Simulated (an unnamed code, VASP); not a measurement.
Two plane-wave programs on PbO2

POSCAR

```
PbO2
1.0
    3.3578917010      0.0000000000      0.0000000000
    0.0000000000      3.3578917010      0.0000000000
    0.0000000000      0.0000000000      4.8842252406
Pb O
2 4
Direct
    0.5000000000      0.5000000000      0.5000000000
    0.0000000000      0.0000000000      0.0000000000
    0.0000000000      0.5000000000      0.6961635351
    0.5000000000      0.0000000000      0.8038364649
    0.5000000000      0.0000000000      0.3038364649
    0.0000000000      0.5000000000      0.1961635351
```

INCAR.step1

```
ALGO = Normal
EDIFF = 1E-4
ENCUT = 520
GGA = PE
ISMEAR = 0
LASPH = True
LCHARG = False
LREAL = False
LWAVE = True
NBANDS = 35
NELM = 80
PREC = Accurate
SIGMA = 0.1
```

The input INCAR.step2:

```
ALGO = Normal
EDIFF = 1E-7
ENCUT = 520
ISIF = 2
ISMEAR = 0
ISTART = 1
LASPH = True
LCHARG = False
LMIXTAU = True
LREAL = False
LWAVE = False
METAGGA = R2SCAN
NBANDS = 35
NELM = 80
PREC = Accurate
SIGMA = 0.1
```

The input KPOINTS:

```
k-points
0
Gamma
  6 6 4
```

Input for the unnamed code:

```yaml
crystal:
  lattice:
    - [3.357891701, 0.0, 0.0]
    - [0.0, 3.357891701, 0.0]
    - [0.0, 0.0, 4.8842252406]
  atoms:
    - { symbol: Pb, position: [0.5, 0.5, 0.5] }
    - { symbol: Pb, position: [0.0, 0.0, 0.0] }
    - { symbol: O, position: [0.0, 0.5, 0.6961635351] }
    - { symbol: O, position: [0.5, 0.0, 0.8038364649] }
    - { symbol: O, position: [0.5, 0.0, 0.3038364649] }
    - { symbol: O, position: [0.0, 0.5, 0.1961635351] }
basis:
  ecutwfc: 500
kpoints:
  mp_grid: { grid: [6, 6, 4] }
hamiltonian:
  xc: r2scan
scf:
  occupations: { method: gaussian, width: 0.1 }
output:
  forces: true
  stress: true
  eigenvalues: true
```

Alike in both runs: task single point; functional r2SCAN; k mesh 6 × 6 × 4; occupations gaussian, width 0.1 eV; no spin polarisation.

|  | VASP | unnamed code |
| --- | --- | --- |
| version | VASP 6.6.1 | unnamed code |
| potentials or method | VASP PAW PBE potentials, release 64 (Pb_d, O) | scalar-relativistic, plane waves, PAW |
| plane-wave cutoff (eV) | 520 | 500 |
| valence electrons in the cell | 52 | 52 |

|  | VASP | unnamed code | unnamed code less VASP |
| --- | --- | --- | --- |
| gap on the k mesh at the Fermi level (eV) | 2.02 | 2.03 | +0.009 |
| least direct gap on the mesh (eV) | 2.83 | 2.83 | +0.007 |
| rms of the force components (eV/Å) | 0.841 | 0.837 | -0.0041 |

VASP's potentials were made for PBE, not for r2SCAN. Atom by atom the forces differ by 0.004 eV/Å (rms over components).

Spin-orbit coupling is off throughout.

How long it took:

- unnamed code: 4.3 s of wall time on 1 thread of an Intel Xeon 6975P-C (Granite Rapids), started by `dft run input.yaml --threads 1 --pin off --max-ram 2560MiB --backend cpu --events-out ev --progress --plain --runs-dir out`.

Each run was timed once on a host shared with other jobs, which can slow it. A time includes anything else that the run computed. The unnamed code was a development build.
